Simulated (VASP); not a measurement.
# Cr (Im-3m) in VASP: notebook, part 2 of 3

VASP 6.6.1.

**3. Relaxation of cell and atoms, PBE**

This run uses another cell than the first one, of 11.99 Å³/atom.

The input, INCAR:

```
SYSTEM = Cr
  ALGO = Normal
  EDIFF = 1E-7
  EDIFFG = -0.01
  ENCUT = 500
  GGA = PE
  GGA_COMPAT = .False.
  IBRION = 2
  ISIF = 3
  ISMEAR = -1
  LASPH = .True.
  LCHARG = .False.
  LREAL = .False.
  LWAVE = .False.
  NELM = 120
  NELMIN = 4
  NSW = 80
  PREC = Accurate
  SIGMA = 0.1
```

The input, KPOINTS:

```
k-points
0
Gamma
  15 15 15
  0 0 0
```

The input, POSCAR:

```
Cr
1.0
   -1.4419500000      1.4419500000      1.4419500000
    1.4419500000     -1.4419500000      1.4419500000
    1.4419500000      1.4419500000     -1.4419500000
Cr
1
Direct
    0.0000000000      0.0000000000      0.0000000000
```

Potentials or basis: VASP PAW PBE potentials, release 64 (Cr_pv).

On the command line:

```sh
cat potpaw_PBE.64/Cr_pv/POTCAR > POTCAR
mpirun -np 1 vasp_std > vasp.out
```

OUTCAR:

```text
SYSTEM = Cr
   EDIFF = 1E-7
   EDIFFG = -0.01
   ENCUT = 500
   GGA = PE
   IBRION = 2
   ISIF = 3
   ISMEAR = -1
   LASPH = .True.
   LREAL = .False.
   NELM = 120
   NELMIN = 4
   NSW = 80
   PREC = Accurate

 ion  position               nearest neighbor table
   1  0.000  0.000  0.000-

  LATTYP: Found a body centered cubic cell.
 ALAT       =     2.8839000000

  Lattice vectors:

 A1 = (  -1.4419500000,   1.4419500000,   1.4419500000)
 A2 = (   1.4419500000,  -1.4419500000,   1.4419500000)
 A3 = (   1.4419500000,   1.4419500000,  -1.4419500000)

Analysis of symmetry for initial positions (statically):
=====================================================================
 Subroutine PRICEL returns:
 Original cell was already a primitive cell.

 Routine SETGRP: Setting up the symmetry group for a
 body centered cubic supercell.

 Subroutine GETGRP returns: Found 48 space group operations
 (whereof 48 operations were pure point group operations)
 out of a pool of 48 trial point group operations.

The static configuration has the point symmetry O_h .

Analysis of symmetry for dynamics (positions and initial velocities):
=====================================================================
 Subroutine PRICEL returns:
 Original cell was already a primitive cell.

 Routine SETGRP: Setting up the symmetry group for a
 body centered cubic supercell.

 Subroutine GETGRP returns: Found 48 space group operations
 (whereof 48 operations were pure point group operations)
 out of a pool of 48 trial point group operations.

The dynamic configuration has the point symmetry O_h .

 Subroutine INISYM returns: Found 48 space group operations
 (whereof 48 operations are pure point group operations),
 and found     1 'primitive' translations

----------------------------------------------------------------------------------------

                                     Primitive cell

  volume of cell :      11.9925

  direct lattice vectors                    reciprocal lattice vectors
    -1.441950000  1.441950000  1.441950000     0.000000000  0.346752661  0.346752661
     1.441950000 -1.441950000  1.441950000     0.346752661  0.000000000  0.346752661
     1.441950000  1.441950000 -1.441950000     0.346752661  0.346752661  0.000000000

  length of vectors
     2.497530662  2.497530662  2.497530662     0.490382316  0.490382316  0.490382316

  position of ions in fractional coordinates (direct lattice)
     0.000000000  0.000000000  0.000000000

  ion indices of the primitive-cell ions
   primitive index   ion index
                 1           1

----------------------------------------------------------------------------------------

 KPOINTS: k-points

Automatic generation of k-mesh.
 Grid dimensions read from file:
 generate k-points for:   15   15   15

 Generating k-lattice:

[... 43 lines left out ...]
   k-points           NKPTS =    120   k-points in BZ     NKDIM =    120   number of bands    NBANDS=     10
   number of dos      NEDOS =    301   number of ions     NIONS =      1
   total plane-waves  NPLWV =   5832
   dimension x,y,z NGX =    18 NGY =   18 NGZ =   18
   dimension x,y,z NGXF=    36 NGYF=   36 NGZF=   36
   ions per type =               1
   NGX,Y,Z   is equivalent  to a cutoff of  11.98, 11.98, 11.98 a.u.
   NGXF,Y,Z  is equivalent  to a cutoff of  23.96, 23.96, 23.96 a.u.
 SYSTEM =  Cr
   PREC   = accura    normal or accurate (medium, high low for compatibility)
   ISTART =      0    job   : 0-new  1-cont  2-samecut
   ICHARG =      2    charge: 1-file 2-atom 10-const
   ISPIN  =      1    spin polarized calculation?
   LNONCOLLINEAR =      F non collinear calculations
   LSORBIT =      F    spin-orbit coupling
   LASPH  =      T    aspherical Exc in radial PAW
   ENCUT  =  500.0 eV  36.75 Ry    6.06 a.u.   4.55  4.55  4.55*2*pi/ulx,y,z
   NELM   =    120;   NELMIN=  4; NELMDL= -5     # of ELM steps
   EDIFF  = 0.1E-06   stopping-criterion for ELM
   LREAL  =      F    real-space projection
   EDIFFG = -.1E-01   stopping-criterion for IOM
   NSW    =     80    number of steps for IOM
   IBRION =      2    ionic relax: 0-MD 1-quasi-New 2-CG
   NFREE  =      1    steps in history (QN), initial steepest desc. (CG)
   ISIF   =      3    stress and relaxation
   ISYM   =      2    0-nonsym 1-usesym 2-fastsym
   POTIM  = 0.5000    time-step for ionic-motion
   TEBEG  =    0.0;   TEEND  =   0.0 temperature during run
   PSTRESS=    0.0 pullay stress
   NELECT =      12.0000    total number of electrons
   NUPDOWN=      -1.0000    fix difference up-down
   EMIN   =  10.00;   EMAX   =-10.00  energy-range for DOS
   EFERMI =   0.00;   METHOD = LEGACY
   ISMEAR =    -1;   SIGMA  =   0.10  broadening in eV -4-tet -1-fermi 0-gaus
   EFERMI_NEDOS =   21; number of points for ismear=-14 and -15
   IALGO  =     38    algorithm
   IMIX   =      4    mixing-type and parameters
     AMIX     =   0.40;   BMIX     =  1.00
     AMIX_MAG =   1.60;   BMIX_MAG =  1.00
  volume/ion in A,a.u.               =      11.99        80.93
  Fermi-wavevector in a.u.,A,eV,Ry     =   1.637439  3.094310 36.480015  2.681205
  Thomas-Fermi vector in A             =   2.728578
   LORBIT       =      0    0 simple, 1 ext, 2 COOP (PROOUT), +10 PAW based schemes
   GGA     = PE    functional components
   LHFCALC =     F    Hartree Fock is set to
   AEXX    =    0.0000 exact exchange contribution
   IVDW    =     0    specifies the selected vdW correction
   LEPSILON=     F    determine dielectric tensor
   LRPA    =     F    only Hartree local field effects (RPA)
 conjugate gradient relaxation of ions
 non-spin polarized calculation
  energy-cutoff  :      500.00
  volume of cell :       11.99
 maximum number of plane-waves:       321
   NGX =  9   NGY =  9   NGZ =  9

--------------------------------------- Ionic step        1  -------------------------------------------

 number of electron      11.9999982 magnetization

 Free energy of the ion-electron system (eV)
  ---------------------------------------------------
  ext. energy  EPLUGINS =         0.00000000
  ---------------------------------------------------
  free energy    TOTEN  =        -9.51138238 eV

  energy without entropy =       -9.48222466  energy(sigma->0) =       -9.49680352

------------------------ aborting loop because EDIFF is reached ----------------------------------------

  FORCE on cell =-STRESS in cart. coord.  units (eV):
  Direction    XX          YY          ZZ          XY          YZ          ZX
  --------------------------------------------------------------------------------------
  -------------------------------------------------------------------------------------
  Total       -0.6996146     -0.6996146     -0.6996146      0.0000000      0.0000000      0.0000000
  in kB      -93.4671121    -93.4671121    -93.4671121      0.0000000      0.0000000      0.0000000
  external PRESSURE =     -93.4671121 kB  Pullay stress =       0.0000000 kB
[... 92 lines left out ...]
--------------------------------------- Ionic step        4  -------------------------------------------

 number of electron      11.9999995 magnetization

 Free energy of the ion-electron system (eV)
  ---------------------------------------------------
  ext. energy  EPLUGINS =         0.00000000
  ---------------------------------------------------
  free energy    TOTEN  =        -9.52525782 eV

  energy without entropy =       -9.49724328  energy(sigma->0) =       -9.51125055

 E-fermi :  10.9959     XC(G=0): -13.6822

 val. band max:       10.9856140976   @ k =  -0.3333   0.4000   0.2667
 cond. band min:      11.0100356775   @ k =   0.0667   0.0667   0.0667
 fundamental gap:      0.0244215800
 Fermi energy:        10.9958696893

 k-point     1 :       0.0000    0.0000    0.0000
  band No.  band energies     occupation
      1     -31.7158      2.00000
      2     -31.7158      2.00000
      3     -31.7158      2.00000
      4       3.1337      2.00000
      5      10.0919      1.99976
      6      10.0919      1.99976
      7      10.0919      1.99976
      8      12.1508      0.00002
      9      12.1508      0.00002
     10      18.1217      0.00000
[... 287 lines left out ...]
 k-point    24 :       0.4000    0.2000   -0.0000
  band No.  band energies     occupation
      1     -32.5219      2.00000
      2     -32.1357      2.00000
      3     -31.8073      2.00000
      4       7.4516      2.00000
      5       8.6421      2.00000
      6       9.8762      1.99997
      7      12.1014      0.00003
      8      12.7459      0.00000
      9      16.7205      0.00000
     10      18.1147      0.00000

 [... further k-points ...]

------------------------ aborting loop because EDIFF is reached ----------------------------------------

  FORCE on cell =-STRESS in cart. coord.  units (eV):
  Direction    XX          YY          ZZ          XY          YZ          ZX
  --------------------------------------------------------------------------------------
  -------------------------------------------------------------------------------------
  Total        0.0015313      0.0015313      0.0015313      0.0000000      0.0000000      0.0000000
  in kB        0.2127494      0.2127494      0.2127494      0.0000000      0.0000000      0.0000000
  external PRESSURE =       0.2127494 kB  Pullay stress =       0.0000000 kB
[... 16 lines left out ...]
  FREE ENERGIE OF THE ION-ELECTRON SYSTEM (eV)
  ---------------------------------------------------
  free  energy   TOTEN  =        -9.5252578214 eV

  energy  without entropy=       -9.4972432782  energy(sigma->0) =       -9.51125055

 reached required accuracy - stopping structural energy minimisation
```

CONTCAR:

```text
Cr
   1.00000000000000
    -1.4232351170666244    1.4232351170666244    1.4232351170666244
     1.4232351170666244   -1.4232351170666244    1.4232351170666244
     1.4232351170666244    1.4232351170666244   -1.4232351170666244
  Cr
     1
Direct
     1.0000000000000000    1.0000000000000000    1.0000000000000000

  0.00000000E+00  0.00000000E+00  0.00000000E+00
```

It took 40 s on 1 thread of Intel Xeon 8481C, shared host; peak memory 0.13 GiB.

Results:

| Quantity | Value |
| --- | --- |
| Free energy | -9.5253 eV |
| Relaxed volume | 11.53 Å³/atom |
| Relaxed cell | a = 2.465 Å, b = 2.465 Å, c = 2.465 Å, α = 109.47°, β = 109.47°, γ = 109.47° |
| Space group after relaxing (to 0.1 Å) | Im-3m (No. 229) |
| Energy gained by relaxing | 13.9 meV/atom |
| Ionic steps | 4 |
| Pressure after relaxing | 0.0 GPa |
| Band gap on the k mesh | zero (bands 6 and 7 overlap by 3.23 eV) |

The path:
```csv
step,energy change (eV),largest force (eV/Å),pressure (GPa),volume (Å³)
1,0.0000,0.0000,-9.35,11.99
2,0.0260,0.0000,18.94,10.82
3,-0.0139,0.0000,-0.20,11.54
4,-0.0139,0.0000,0.02,11.53
```

Final structure:
```xyz
1
Lattice="-1.4232 1.4232 1.4232 1.4232 -1.4232 1.4232 1.4232 1.4232 -1.4232" Properties=species:S:1:pos:R:3 pbc="T T T"
Cr    1.4232    1.4232    1.4232
```

Caveat: the run has no spin polarisation. Spin polarisation is off, so any magnetic state and its effect on volume and gap are missing.

**4. Single point, PBE, non-collinear spin, typed start, spin-orbit coupling**

The input, INCAR:

```
ALGO     = Normal         # electronic algorithm
EDIFF    = 1E-6           # SCF threshold, eV
ENCUT    = 500            # plane-wave cutoff, eV
GGA      = PE             # functional
GGA_COMPAT= False        
ISIF     = 2              # what is computed and relaxed
ISMEAR   = -1             # smearing method
LASPH    = True           # aspherical terms in the spheres
LCHARG   = False          # write CHGCAR
LMAXMIX  = 4              # l up to which the mixer works
LNONCOLLINEAR= True           # non-collinear magnetism
LORBIT   = 11             # projections on sites
LORBMOM  = True         
LREAL    = False          # projectors in reciprocal space
LSORBIT  = True           # spin-orbit coupling
LWAVE    = False          # write WAVECAR
MAGMOM   = 0 0 1.5        # initial moments
NBANDS   = 23             # bands
NELM     = 200            # most SCF steps
PREC     = Accurate       # precision mode
SIGMA    = 0.05           # smearing width, eV
```

The input, KPOINTS:

```
k-points
0
Gamma
  15 15 15
```

The input, POSCAR:

```
Cr
1.0
   -1.4240148648      1.4240148648      1.4240148648
    1.4240148648     -1.4240148648      1.4240148648
    1.4240148648      1.4240148648     -1.4240148648
Cr
1
Direct
    0.0000000000      0.0000000000      0.0000000000
```

Potentials or basis: VASP PAW PBE potentials, release 64 (Cr_pv).

On the command line:

```sh
cat potpaw_PBE.64/Cr_pv/POTCAR > POTCAR
mpirun -np 1 vasp_ncl > vasp.out
```

OUTCAR:

```text
EDIFF = 1E-6
   ENCUT = 500
   GGA = PE
   ISIF = 2
   ISMEAR = -1
   LASPH = True
   LNONCOLLINEAR = True
   LORBIT = 11
   LREAL = False
   LSORBIT = True
   NELM = 200
   PREC = Accurate

 ion  position               nearest neighbor table
   1  0.000  0.000  0.000-

  LATTYP: Found a body centered cubic cell.
 ALAT       =     2.8480297296

  Lattice vectors:

 A1 = (  -1.4240148648,   1.4240148648,   1.4240148648)
 A2 = (   1.4240148648,  -1.4240148648,   1.4240148648)
 A3 = (   1.4240148648,   1.4240148648,  -1.4240148648)

Analysis of symmetry for initial positions (statically):
=====================================================================
 Subroutine PRICEL returns:
 Original cell was already a primitive cell.

 Routine SETGRP: Setting up the symmetry group for a
 body centered cubic supercell.

 Subroutine GETGRP returns: Found 48 space group operations
 (whereof 48 operations were pure point group operations)
 out of a pool of 48 trial point group operations.

The static configuration has the point symmetry O_h .

Analysis of symmetry for dynamics (positions and initial velocities):
=====================================================================
 Subroutine PRICEL returns:
 Original cell was already a primitive cell.

 Routine SETGRP: Setting up the symmetry group for a
 body centered cubic supercell.

 Subroutine GETGRP returns: Found 48 space group operations
 (whereof 48 operations were pure point group operations)
 out of a pool of 48 trial point group operations.

The dynamic configuration has the point symmetry O_h .

Analysis of structural, dynamic, and magnetic symmetry:
=====================================================================
 Subroutine PRICEL returns:
 Original cell was already a primitive cell.

[... 795 lines left out ...]
  Total       -0.0471848     -0.0471848     -0.0472450     -0.0000001      0.0000000      0.0000000
  in kB       -6.5449905     -6.5449905     -6.5533414     -0.0000187      0.0000000      0.0000000
  external PRESSURE =      -6.5477741 kB  Pullay stress =       0.0000000 kB

 VOLUME and BASIS-vectors are now :
 -----------------------------------------------------------------------------
  energy-cutoff  :      500.00
  volume of cell :       11.55
      direct lattice vectors                 reciprocal lattice vectors
    -1.424014865  1.424014865  1.424014865     0.000000000  0.351119930  0.351119930
     1.424014865 -1.424014865  1.424014865     0.351119930  0.000000000  0.351119930
     1.424014865  1.424014865 -1.424014865     0.351119930  0.351119930  0.000000000

 POSITION                                       TOTAL-FORCE (eV/Angst)
 -----------------------------------------------------------------------------------
      0.00000      0.00000      0.00000         0.000000      0.000000      0.000000
 -----------------------------------------------------------------------------------
    total drift:                                0.000000      0.000000      0.000000

  FREE ENERGIE OF THE ION-ELECTRON SYSTEM (eV)
  ---------------------------------------------------
  free  energy   TOTEN  =        -9.5251111857 eV

  energy  without entropy=       -9.5167610526  energy(sigma->0) =       -9.52093612

 orbital moment (x)

 # of ion     p       d       tot
 ----------------------------------------
  1         0.000  -0.000  -0.000
 ----------------------------------------
            0.000  -0.000  -0.000

 orbital moment (y)

 # of ion     p       d       tot
 ----------------------------------------
  1         0.000  -0.000  -0.000
 ----------------------------------------
            0.000  -0.000  -0.000

 orbital moment (z)

 # of ion     p       d       tot
 ----------------------------------------
  1         0.000   0.000   0.000
 ----------------------------------------
            0.000   0.000   0.000

 Spin-Orbit-Coupling matrix elements

 Ion:    1  E_soc:     -0.0230587
 l=   1
     0.0000000    -0.0030434    -0.0030434
    -0.0030434     0.0000000    -0.0030434
    -0.0030434    -0.0030434     0.0000000
 l=   2
     0.0000000    -0.0002130     0.0000000    -0.0002130    -0.0005867
    -0.0002130     0.0000000    -0.0004400    -0.0002130    -0.0001467
     0.0000000    -0.0004400     0.0000000    -0.0004400     0.0000000
    -0.0002130    -0.0002130    -0.0004400     0.0000000    -0.0001467
    -0.0005867    -0.0001467     0.0000000    -0.0001467     0.0000000
 l=   3
     0.0000000     0.0000000     0.0000000     0.0000000     0.0000000     0.0000000     0.0000000
     0.0000000     0.0000000     0.0000000     0.0000000     0.0000000     0.0000000     0.0000000
     0.0000000     0.0000000     0.0000000     0.0000000     0.0000000     0.0000000     0.0000000
     0.0000000     0.0000000     0.0000000     0.0000000     0.0000000     0.0000000     0.0000000
     0.0000000     0.0000000     0.0000000     0.0000000     0.0000000     0.0000000     0.0000000
     0.0000000     0.0000000     0.0000000     0.0000000     0.0000000     0.0000000     0.0000000
     0.0000000     0.0000000     0.0000000     0.0000000     0.0000000     0.0000000     0.0000000

 total charge

# of ion       s       p       d       tot
------------------------------------------
    1        0.440   6.404   4.216  11.060

 magnetization (x)

# of ion       s       p       d       tot
------------------------------------------
    1        0.000  -0.000   0.000  -0.000

 magnetization (y)

# of ion       s       p       d       tot
------------------------------------------
    1        0.000   0.000   0.000   0.000

 magnetization (z)

# of ion       s       p       d       tot
------------------------------------------
    1       -0.000  -0.000  -0.000  -0.000
```

OSZICAR:

```text
N       E                     dE             d eps       ncg     rms          rms(c)
DAV:   1     0.118229230745E+03    0.11823E+03   -0.64458E+03 21055   0.125E+03
DAV:   2    -0.692615650258E+01   -0.12516E+03   -0.12040E+03 21333   0.373E+02
DAV:   3    -0.107812878097E+02   -0.38551E+01   -0.38246E+01 25827   0.782E+01
DAV:   4    -0.108149364711E+02   -0.33649E-01   -0.33612E-01 23842   0.727E+00
DAV:   5    -0.108153714623E+02   -0.43499E-03   -0.43457E-03 23189   0.784E-01    0.149E+01
DAV:   6    -0.952192704204E+01    0.12934E+01   -0.55067E+00 22453   0.382E+01    0.293E+00
DAV:   7    -0.953283406110E+01   -0.10907E-01   -0.13039E-01 22026   0.535E+00    0.151E+00
DAV:   8    -0.952753625021E+01    0.52978E-02   -0.57916E-03 23888   0.134E+00    0.905E-01
DAV:   9    -0.952498812666E+01    0.25481E-02   -0.14833E-03 22922   0.648E-01    0.158E-01
DAV:  10    -0.952510722461E+01   -0.11910E-03   -0.28820E-04 22159   0.207E-01    0.472E-02
DAV:  11    -0.952511525283E+01   -0.80282E-05   -0.15945E-05 24063   0.803E-02    0.229E-02
DAV:  12    -0.952511200922E+01    0.32436E-05   -0.85538E-06 22264   0.300E-02    0.706E-03
DAV:  13    -0.952511118573E+01    0.82349E-06   -0.46643E-07 11211   0.135E-02
   1 F= -.95251112E+01 E0= -.95209361E+01  d E =-.835013E-02  mag=     0.0000     0.0000    -0.0001
```

stdout:

```text
POSCAR found type information on POSCAR Cr
 POSCAR found :  1 types and       1 ions
 scaLAPACK will be used
 LDA part: xc-table for (Slater+PW92), standard interpolation
 POSCAR, INCAR and KPOINTS ok, starting setup
 FFT: planning ... GRIDC
 FFT: planning ... GRID_SOFT
 FFT: planning ... GRID
 WAVECAR not read
 entering main loop
```

Wall time 3.3 min (1 thread of Intel Xeon 8481C, shared host); peak memory 0.27 GiB.

What came out:

* Free energy: -9.5251 eV
* Pressure: -0.7 GPa
* Net moment: 0.00 μB per cell
* Valence electrons inside the program's atomic spheres: Cr 11.06

Moments on the atoms (μB; x, y, z):
```
Cr  0.00 0.00 0.00
```

[end of part 2 of 3]

The gap in the log of VASP goes by the Fermi energy; the results here count the filled bands.